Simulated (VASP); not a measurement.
Here is a VASP 6.6.1 calculation.

Contents of INCAR:

```
SYSTEM = C
ALGO = Normal ; EDIFF = 1E-7
ENCUT = 520 ; GGA = PE
ISIF = 2 ; ISMEAR = -1
IVDW = 12 ; LASPH = .TRUE.
LCHARG = .FALSE. ; LREAL = Auto
LWAVE = .FALSE. ; NBANDS = 51
NELM = 60 ; PREC = Accurate
SIGMA = 0.02
```

Contents of KPOINTS:

```
k-points
0
G
  2 2 1
  0 0 0
```

Contents of POSCAR:

```
C
1.0
    7.3980000000      0.0000000000      0.0000000000
   -3.6990000000      6.4068560000      0.0000000000
    0.0000000000      0.0000000000     12.0000000000
C
18
Direct
   -0.0080039536      0.0007804140      0.0549333333
    0.2064776993      0.1120362312      0.0729083333
   -0.0022928712      0.3368578910      0.0628083333
    0.2128152549      0.4565577875      0.0641000000
   -0.0085493741      0.6723578616      0.0677166667
    0.2091678547      0.7872191914      0.0847750000
    0.3218463046      0.0125490568      0.0799000000
    0.5437504932      0.1267548389      0.0717083333
    0.3151813831      0.3331743370      0.0544250000
    0.5375284668      0.4486443897      0.0565833333
    0.3223381831      0.6774149442      0.0787166667
    0.5375028872      0.7814129114      0.0667666667
    0.6561214965      0.0064306112      0.0657333333
    0.8697792803      0.1012509100      0.0598083333
    0.6630124141      0.3402448877      0.0632583333
    0.8897942786      0.4517972622      0.0683416667
    0.6523364679      0.6747459284      0.0521416667
    0.8794758617      0.7844721342      0.0474333333
```

Potentials or basis: VASP PAW PBE potentials, release 64 (C).

The run is started by

```console
$ cat potpaw_PBE.64/C/POTCAR > POTCAR
$ mpirun -np 1 vasp_std > vasp.out
```

(1) Estimate the dispersion energy per atom.

(2) Estimate the largest force.

## Answers

(1) -0.089 eV.

(2) 4.078 eV/Å.

Caveat: the k points lie up to 0.49 Å⁻¹ apart; the atoms stand as in a frame of molecular dynamics; there is no dipole correction, which matters where the two faces differ.

Run time: the PBE+D3(BJ) single point behind this (18 atoms in its input) took 3.9 min on one MPI rank of Intel Xeon 8481C. The host was shared with other jobs, which can slow a run.
